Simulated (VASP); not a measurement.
# RaGe (Pm-3m) in VASP: a series of runs, part 2 of 2

VASP 6.6.1.

### Step 3. Single point, PBEsol (33.29 Å³/atom)

This run uses another cell than the first one, of 33.29 Å³/atom.

INCAR reads:

```
PREC = Accurate ; ENCUT = 500
EDIFF = 1E-6 ; ISMEAR = 0
SIGMA = 0.05 ; LREAL = F
LASPH = T ; NELM = 120
ALGO = Normal ; ISIF = 2
LWAVE = F ; LCHARG = T
GGA = PS ; LELF = T
LVHAR = T ; NBANDS = 19
GGA_COMPAT = F
```

KPOINTS reads:

```
regular mesh
0
Gamma
  8 8 8
```

POSCAR reads:

```
RaGe
1.0
    4.0530181912      0.0000000000      0.0000000000
    0.0000000000      4.0530181912      0.0000000000
    0.0000000000      0.0000000000      4.0530181912
Ra Ge
1 1
Direct
    0.0000000000      0.0000000000      0.0000000000
    0.5000000000      0.5000000000      0.5000000000
```

Potentials or basis: VASP PAW PBE potentials, release 64 (Ra_sv, Ge_d).

The run is started by

```bash
$ cat potpaw_PBE.64/Ra_sv/POTCAR potpaw_PBE.64/Ge_d/POTCAR > POTCAR
$ mpirun -np 1 vasp_std > vasp.out
```

OUTCAR:

```text
PREC = Accurate
   ENCUT = 500
   EDIFF = 1E-6
   ISMEAR = 0
   LREAL = F
   LASPH = T
   NELM = 120
   ISIF = 2
   GGA = PS

 ion  position               nearest neighbor table
   1  0.000  0.000  0.000-
   2  0.500  0.500  0.500-

  LATTYP: Found a simple cubic cell.
 ALAT       =     4.0530181912

  Lattice vectors:

 A1 = (   4.0530181912,   0.0000000000,   0.0000000000)
 A2 = (   0.0000000000,   4.0530181912,   0.0000000000)
 A3 = (   0.0000000000,   0.0000000000,   4.0530181912)

Analysis of symmetry for initial positions (statically):
=====================================================================
 Subroutine PRICEL returns:
 Original cell was already a primitive cell.

 Routine SETGRP: Setting up the symmetry group for a
 simple cubic supercell.

 Subroutine GETGRP returns: Found 48 space group operations
 (whereof 48 operations were pure point group operations)
 out of a pool of 48 trial point group operations.

The static configuration has the point symmetry O_h .

Analysis of symmetry for dynamics (positions and initial velocities):
=====================================================================
 Subroutine PRICEL returns:
 Original cell was already a primitive cell.

 Routine SETGRP: Setting up the symmetry group for a
 simple cubic supercell.

 Subroutine GETGRP returns: Found 48 space group operations
 (whereof 48 operations were pure point group operations)
 out of a pool of 48 trial point group operations.

The dynamic configuration has the point symmetry O_h .

 Subroutine INISYM returns: Found 48 space group operations
 (whereof 48 operations are pure point group operations),
 and found     1 'primitive' translations

[... 99 lines left out ...]
   NFREE  =      0    steps in history (QN), initial steepest desc. (CG)
   ISIF   =      2    stress and relaxation
   ISYM   =      2    0-nonsym 1-usesym 2-fastsym
   POTIM  = 0.5000    time-step for ionic-motion
   TEBEG  =    0.0;   TEEND  =   0.0 temperature during run
   PSTRESS=    0.0 pullay stress
   NELECT =      24.0000    total number of electrons
   NUPDOWN=      -1.0000    fix difference up-down
   EMIN   =  10.00;   EMAX   =-10.00  energy-range for DOS
   EFERMI =   0.00;   METHOD = LEGACY
   ISMEAR =     0;   SIGMA  =   0.05  broadening in eV -4-tet -1-fermi 0-gaus
   EFERMI_NEDOS =   21; number of points for ismear=-14 and -15
   IALGO  =     38    algorithm
   IMIX   =      4    mixing-type and parameters
     AMIX     =   0.40;   BMIX     =  1.00
     AMIX_MAG =   1.60;   BMIX_MAG =  1.00
  volume/ion in A,a.u.               =      33.29       224.65
  Fermi-wavevector in a.u.,A,eV,Ry     =   1.165109  2.201737 18.469634  1.357480
  Thomas-Fermi vector in A             =   2.301639
   LORBIT       =      0    0 simple, 1 ext, 2 COOP (PROOUT), +10 PAW based schemes
   GGA     = PS    functional components
   LHFCALC =     F    Hartree Fock is set to
   AEXX    =    0.0000 exact exchange contribution
   IVDW    =     0    specifies the selected vdW correction
   LEPSILON=     F    determine dielectric tensor
   LRPA    =     F    only Hartree local field effects (RPA)
 non-spin polarized calculation
 Gauss-broadening in eV      SIGMA  =   0.05
  energy-cutoff  :      500.00
  volume of cell :       66.58
 maximum number of plane-waves:      1743
 NGX is ok and might be reduce to    30
   NGX = 15   NGY = 15   NGZ = 15

 number of electron      23.9999965 magnetization

 Free energy of the ion-electron system (eV)
  ---------------------------------------------------
  ext. energy  EPLUGINS =         0.00000000
  ---------------------------------------------------
  free energy    TOTEN  =        -6.92664582 eV

  energy without entropy =       -6.92435582  energy(sigma->0) =       -6.92550082

 E-fermi :   4.5294     XC(G=0):  -9.7567

 val. band max:        4.5086339036   @ k =   0.2500   0.1250   0.1250
 cond. band min:       4.5755817311   @ k =   0.5000   0.1250   0.0000
 fundamental gap:      0.0669478275
 Fermi energy:         4.5294349562

 k-point     1 :       0.0000    0.0000    0.0000
  band No.  band energies     occupation
      1     -25.2291      2.00000
      2     -19.5255      2.00000
      3     -19.5255      2.00000
      4     -19.5255      2.00000
      5     -19.5201      2.00000
      6     -19.5201      2.00000
[... 505 lines left out ...]
      6     -19.5136      2.00000
[... 11 lines left out ...]
     18      10.7465      0.00000
     19      11.6277      0.00000

 [... further k-points ...]
[... 5 lines left out ...]
  --------------------------------------------------------------------------------------
  -------------------------------------------------------------------------------------
  Total        0.2500794      0.2500794      0.2500794     -0.0000000      0.0000000     -0.0000000
  in kB        6.0180095      6.0180095      6.0180095     -0.0000000      0.0000000     -0.0000000
  external PRESSURE =       6.0180095 kB  Pullay stress =       0.0000000 kB

 VOLUME and BASIS-vectors are now :
 -----------------------------------------------------------------------------
  energy-cutoff  :      500.00
  volume of cell :       66.58
      direct lattice vectors                 reciprocal lattice vectors
     4.053018191  0.000000000  0.000000000     0.246729709  0.000000000  0.000000000
     0.000000000  4.053018191  0.000000000     0.000000000  0.246729709  0.000000000
     0.000000000  0.000000000  4.053018191     0.000000000  0.000000000  0.246729709

 POSITION                                       TOTAL-FORCE (eV/Angst)
 -----------------------------------------------------------------------------------
      0.00000      0.00000      0.00000         0.000000      0.000000      0.000000
      2.02651      2.02651      2.02651         0.000000      0.000000      0.000000
 -----------------------------------------------------------------------------------
    total drift:                                0.000000      0.000000      0.000000

  FREE ENERGIE OF THE ION-ELECTRON SYSTEM (eV)
  ---------------------------------------------------
  free  energy   TOTEN  =        -6.9266458214 eV

  energy  without entropy=       -6.9243558166  energy(sigma->0) =       -6.92550082
```

OSZICAR:

```text
N       E                     dE             d eps       ncg     rms          rms(c)
DAV:   1     0.209114290429E+03    0.20911E+03   -0.11251E+04  1499   0.217E+03
DAV:   2     0.222362177437E+02   -0.18688E+03   -0.18154E+03  1466   0.568E+02
DAV:   3    -0.584482423144E+01   -0.28081E+02   -0.27759E+02  1706   0.133E+02
DAV:   4    -0.696434138321E+01   -0.11195E+01   -0.11162E+01  1726   0.308E+01
DAV:   5    -0.700337028814E+01   -0.39029E-01   -0.39021E-01  2079   0.545E+00    0.125E+01
DAV:   6    -0.694628268606E+01    0.57088E-01   -0.62791E-02  1686   0.192E+00    0.746E+00
DAV:   7    -0.692664393754E+01    0.19639E-01   -0.10361E-01  1604   0.219E+00    0.108E+00
DAV:   8    -0.692736579527E+01   -0.72186E-03   -0.13767E-02  1886   0.632E-01    0.121E+00
DAV:   9    -0.692761473456E+01   -0.24894E-03   -0.60522E-04  1853   0.164E-01    0.248E-01
DAV:  10    -0.692663332531E+01    0.98141E-03   -0.38239E-03  1516   0.409E-01    0.856E-01
DAV:  11    -0.692664542551E+01   -0.12100E-04   -0.40444E-04  1542   0.119E-01    0.357E-01
DAV:  12    -0.692664478351E+01    0.64200E-06   -0.17814E-05  1820   0.277E-02    0.150E-01
DAV:  13    -0.692664613297E+01   -0.13495E-05   -0.15633E-06  1373   0.107E-02    0.143E-01
DAV:  14    -0.692664582140E+01    0.31158E-06   -0.49031E-06  1750   0.127E-02
   1 F= -.69266458E+01 E0= -.69255008E+01  d E =-.229000E-02
```

Run time: 23 s. Hardware: 1 thread of AMD EPYC 9R45 (Zen 5), shared host; peak memory 0.18 GiB.

What came out:

| Item | Value |
| --- | --- |
| Free energy | -6.9266 eV |
| Pressure | 0.6 GPa |
| Band gap on the k mesh | zero (bands 12 and 13 overlap by 3.25 eV) |

Caveat: the PAW data sets were made with another functional, which shifts forces and pressure a little; spin-orbit coupling is left out, which moves the levels of the heavy elements.

### Step 4. Single point, PBEsol

This run uses another cell than the first one, of 33.97 Å³/atom.

INCAR reads:

```
SYSTEM = RaGe
PREC = Accurate
ENCUT = 500
EDIFF = 1E-6
ISMEAR = 0
SIGMA = 0.05
LREAL = .FALSE.
LASPH = .TRUE.
NELM = 120
ALGO = Normal
ISIF = 2
LWAVE = .FALSE.
LCHARG = .FALSE.
GGA = PS
NBANDS = 19
GGA_COMPAT = .FALSE.
```

KPOINTS reads:

```
regular mesh
0
G
  8 8 8
  0 0 0
```

POSCAR reads:

```
RaGe
1.0
    4.0804042800      0.0000000000      0.0000000000
    0.0000000000      4.0804042800      0.0000000000
    0.0000000000      0.0000000000      4.0804042800
Ra Ge
1 1
Direct
    0.0000000000      0.0000000000      0.0000000000
    0.5000000000      0.5000000000      0.5000000000
```

Potentials or basis: VASP PAW PBE potentials, release 64 (Ra_sv, Ge_d).

The run is started by

```bash
$ cat potpaw_PBE.64/Ra_sv/POTCAR potpaw_PBE.64/Ge_d/POTCAR > POTCAR
$ mpirun -np 1 vasp_std > vasp.out
```

OUTCAR:

```text
SYSTEM = RaGe
   PREC = Accurate
   ENCUT = 500
   EDIFF = 1E-6
   ISMEAR = 0
   LREAL = .FALSE.
   LASPH = .TRUE.
   NELM = 120
   ISIF = 2
   GGA = PS

 ion  position               nearest neighbor table
   1  0.000  0.000  0.000-
   2  0.500  0.500  0.500-

  LATTYP: Found a simple cubic cell.
 ALAT       =     4.0804042800

  Lattice vectors:

 A1 = (   4.0804042800,   0.0000000000,   0.0000000000)
 A2 = (   0.0000000000,   4.0804042800,   0.0000000000)
 A3 = (   0.0000000000,   0.0000000000,   4.0804042800)

Analysis of symmetry for initial positions (statically):
=====================================================================
 Subroutine PRICEL returns:
 Original cell was already a primitive cell.

 Routine SETGRP: Setting up the symmetry group for a
 simple cubic supercell.

 Subroutine GETGRP returns: Found 48 space group operations
 (whereof 48 operations were pure point group operations)
 out of a pool of 48 trial point group operations.

The static configuration has the point symmetry O_h .

Analysis of symmetry for dynamics (positions and initial velocities):
=====================================================================
 Subroutine PRICEL returns:
 Original cell was already a primitive cell.

 Routine SETGRP: Setting up the symmetry group for a
 simple cubic supercell.

 Subroutine GETGRP returns: Found 48 space group operations
 (whereof 48 operations were pure point group operations)
 out of a pool of 48 trial point group operations.

The dynamic configuration has the point symmetry O_h .

 Subroutine INISYM returns: Found 48 space group operations
 (whereof 48 operations are pure point group operations),
 and found     1 'primitive' translations

----------------------------------------------------------------------------------------

                                     Primitive cell

  volume of cell :      67.9375

[... 98 lines left out ...]
   PSTRESS=    0.0 pullay stress
   NELECT =      24.0000    total number of electrons
   NUPDOWN=      -1.0000    fix difference up-down
   EMIN   =  10.00;   EMAX   =-10.00  energy-range for DOS
   EFERMI =   0.00;   METHOD = LEGACY
   ISMEAR =     0;   SIGMA  =   0.05  broadening in eV -4-tet -1-fermi 0-gaus
   EFERMI_NEDOS =   21; number of points for ismear=-14 and -15
   IALGO  =     38    algorithm
   IMIX   =      4    mixing-type and parameters
     AMIX     =   0.40;   BMIX     =  1.00
     AMIX_MAG =   1.60;   BMIX_MAG =  1.00
  volume/ion in A,a.u.               =      33.97       229.23
  Fermi-wavevector in a.u.,A,eV,Ry     =   1.157290  2.186960 18.222544  1.339319
  Thomas-Fermi vector in A             =   2.293902
   LORBIT       =      0    0 simple, 1 ext, 2 COOP (PROOUT), +10 PAW based schemes
   GGA     = PS    functional components
   LHFCALC =     F    Hartree Fock is set to
   AEXX    =    0.0000 exact exchange contribution
   IVDW    =     0    specifies the selected vdW correction
   LEPSILON=     F    determine dielectric tensor
   LRPA    =     F    only Hartree local field effects (RPA)
 non-spin polarized calculation
 Gauss-broadening in eV      SIGMA  =   0.05
  energy-cutoff  :      500.00
  volume of cell :       67.94
 maximum number of plane-waves:      1751
 NGX is ok and might be reduce to    30
   NGX = 15   NGY = 15   NGZ = 15

 number of electron      23.9999981 magnetization

 Free energy of the ion-electron system (eV)
  ---------------------------------------------------
  ext. energy  EPLUGINS =         0.00000000
  ---------------------------------------------------
  free energy    TOTEN  =        -6.92952862 eV

  energy without entropy =       -6.92756506  energy(sigma->0) =       -6.92854684

 E-fermi :   4.3867     XC(G=0):  -9.6663

 val. band max:        4.3738550301   @ k =   0.2500   0.1250   0.1250
 cond. band min:       4.4422570385   @ k =   0.5000   0.1250   0.0000
 fundamental gap:      0.0684020085
 Fermi energy:         4.3867304500

 k-point     1 :       0.0000    0.0000    0.0000
  band No.  band energies     occupation
      1     -25.3983      2.00000
      2     -19.6729      2.00000
      3     -19.6729      2.00000
      4     -19.6729      2.00000
      5     -19.6676      2.00000
      6     -19.6676      2.00000
[... 505 lines left out ...]
      6     -19.6616      2.00000
[... 11 lines left out ...]
     18      10.5490      0.00000
     19      11.4404      0.00000

 [... further k-points ...]
[... 5 lines left out ...]
  --------------------------------------------------------------------------------------
  -------------------------------------------------------------------------------------
  Total       -0.0061857     -0.0061857     -0.0061857      0.0000000      0.0000000      0.0000000
  in kB       -0.1458775     -0.1458775     -0.1458775      0.0000000      0.0000000      0.0000000
  external PRESSURE =      -0.1458775 kB  Pullay stress =       0.0000000 kB

 VOLUME and BASIS-vectors are now :
 -----------------------------------------------------------------------------
  energy-cutoff  :      500.00
  volume of cell :       67.94
      direct lattice vectors                 reciprocal lattice vectors
     4.080404280  0.000000000  0.000000000     0.245073755  0.000000000  0.000000000
     0.000000000  4.080404280  0.000000000     0.000000000  0.245073755  0.000000000
     0.000000000  0.000000000  4.080404280     0.000000000  0.000000000  0.245073755

 POSITION                                       TOTAL-FORCE (eV/Angst)
 -----------------------------------------------------------------------------------
      0.00000      0.00000      0.00000         0.000000      0.000000      0.000000
      2.04020      2.04020      2.04020         0.000000      0.000000      0.000000
 -----------------------------------------------------------------------------------
    total drift:                                0.000000      0.000000      0.000000

  FREE ENERGIE OF THE ION-ELECTRON SYSTEM (eV)
  ---------------------------------------------------
  free  energy   TOTEN  =        -6.9295286179 eV

  energy  without entropy=       -6.9275650603  energy(sigma->0) =       -6.92854684
```

stdout:

```text
POSCAR found type information on POSCAR RaGe
 POSCAR found :  2 types and       2 ions
 scaLAPACK will be used
 -----------------------------------------------------------------------------
|                                                                             |
|                                                                             |
|     You enforced a specific xc type in the INCAR file but a different       |
|     I HOPE YOU KNOW WHAT YOU ARE DOING!                                     |
|                                                                             |
 -----------------------------------------------------------------------------

 LDA part: xc-table for (Slater+PW92), standard interpolation
 POSCAR, INCAR and KPOINTS ok, starting setup
 FFT: planning ... GRIDC
 FFT: planning ... GRID_SOFT
 FFT: planning ... GRID
 WAVECAR not read
 entering main loop
```

Wall time 20 s (1 thread of AMD EPYC 9R45 (Zen 5), shared host); peak memory 0.18 GiB.

What came out:

| Quantity | Value |
| --- | --- |
| Free energy | -6.9295 eV |
| Pressure | 0.0 GPa |
| Band gap on the k mesh | zero (bands 12 and 13 overlap by 3.17 eV) |

Caveat: the PAW data sets were made with another functional, which shifts forces and pressure a little; spin-orbit coupling is left out, which moves the levels of the heavy elements.

### Step 5. Single point, PBEsol

This run uses another cell than the first one, of 33.97 Å³/atom.

INCAR reads:

```
PREC     = Accurate       # precision mode
ENCUT    = 500            # plane-wave cutoff, eV
EDIFF    = 1E-6           # SCF threshold, eV
ISMEAR   = 0              # smearing method
SIGMA    = 0.05           # smearing width, eV
LREAL    = False          # projectors in reciprocal space
LASPH    = True           # aspherical terms in the spheres
NELM     = 120            # most SCF steps
ALGO     = Normal         # electronic algorithm
ISIF     = 2              # what is computed and relaxed
LWAVE    = False          # write WAVECAR
LCHARG   = False          # write CHGCAR
GGA      = PS             # functional
NBANDS   = 19             # bands
GGA_COMPAT= False
```

KPOINTS reads:

```
Automatic mesh
0
Gamma
  8 8 8
```

POSCAR is that of step 4.

The run is started by

```bash
$ cat potpaw_PBE.64/Ra_sv/POTCAR potpaw_PBE.64/Ge_d/POTCAR > POTCAR
$ mpirun -np 1 vasp_std > vasp.out
```

It took 20 s on 1 thread of AMD EPYC 9R45 (Zen 5), shared host; peak memory 0.18 GiB.

Results (log left out):

```yaml
Free_energy: -6.9295 eV
Pressure: 0.0 GPa
Band_gap_on_the_k_mesh: zero (bands 12 and 13 overlap by 3.17 eV)
```

Levels at points of the mesh, in eV from the Fermi level:
```
           k point  band 8  band 9  band 10  band 11  band 12  band 13  band 14  band 15  band 16  band 17
(0.00, 0.00, 0.00)  -11.26  -11.26    -8.49     0.62     0.62     1.30     1.30     1.30     3.15     6.10
(0.50, 0.00, 0.00)  -11.13  -11.13    -6.85    -3.05     0.32     0.32     1.64     4.06     6.13     6.70
(0.50, 0.50, 0.00)  -12.10  -11.04    -7.56    -0.55    -0.55     0.86     1.49     3.38     3.62     3.62
(0.50, 0.50, 0.50)  -11.89  -11.89    -6.84    -2.38    -2.38    -2.38     6.11     6.11     6.11     8.93
```

Caveat: the PAW data sets were made with another functional, which shifts forces and pressure a little; spin-orbit coupling is left out, which moves the levels of the heavy elements.

### Step 6. Single point, PBEsol

This run uses another cell than the first one, of 33.97 Å³/atom.

Edit INCAR of step 5 so:

```diff
@@ -3,3 +3,3 @@
 EDIFF    = 1E-6           # SCF threshold, eV
-ISMEAR   = 0              # smearing method
+ISMEAR   = 1              # smearing method
 SIGMA    = 0.05           # smearing width, eV
```

KPOINTS reads:

```
Automatic mesh
0
Gamma
  8 8 8
  0.5 0.5 0.5
```

POSCAR is that of step 5.

Potentials or basis: VASP PAW PBE potentials, release 64 (Ra_sv, Ge_d).

The run is started by

```bash
$ cat potpaw_PBE.64/Ra_sv/POTCAR potpaw_PBE.64/Ge_d/POTCAR > POTCAR
$ mpirun -np 1 vasp_std > vasp.out
```

Run time: 12 s. Hardware: 1 thread of AMD EPYC 9R45 (Zen 5), shared host; peak memory 0.16 GiB.

The run converged. Its results:

- Free energy: -6.9302 eV
- Pressure: -0.2 GPa
- Band gap on the k mesh: zero (bands 12 and 13 overlap by 2.50 eV)

Levels at points of the mesh, in eV from the Fermi level:
```csv
k point,band 9,band 10,band 11,band 12,band 13,band 14,band 15,band 16
"(0.06, 0.06, 0.06)",-11.18,-8.18,0.58,0.58,0.68,1.66,1.66,3.96
```

Caveat: the PAW data sets were made with another functional, which shifts forces and pressure a little; spin-orbit coupling is left out, which moves the levels of the heavy elements.

### Step 7. The runs side by side

| cell | k mesh | smearing | gap on the mesh (eV) | pressure (GPa) |
| --- | --- | --- | --- | --- |
| a = 4.025 Å, 2 atoms | 8 × 8 × 8 | gaussian 0.05 eV | none | 1.3 |
| a = 4.053 Å, 2 atoms | 8 × 8 × 8 | gaussian 0.05 eV | none | 0.6 |
| a = 4.080 Å, 2 atoms | 8 × 8 × 8 | gaussian 0.05 eV | none | 0.0 |
| a = 4.080 Å, 2 atoms | 8 × 8 × 8, shifted | methfessel-paxton 0.05 eV | none | -0.2 |

Alike in all rows: task single point; level PBEsol; potentials or basis VASP PAW PBE potentials, release 64 (Ra_sv, Ge_d); no spin polarisation; cutoff (eV) 500.

Caveats: the PAW data sets were made with another functional, which shifts forces and pressure a little; spin-orbit coupling is left out, which moves the levels of the heavy elements.

Absolute energies hang on the potentials; compare differences alone.

The gap in the log of VASP goes by the Fermi energy; the results here count the filled bands.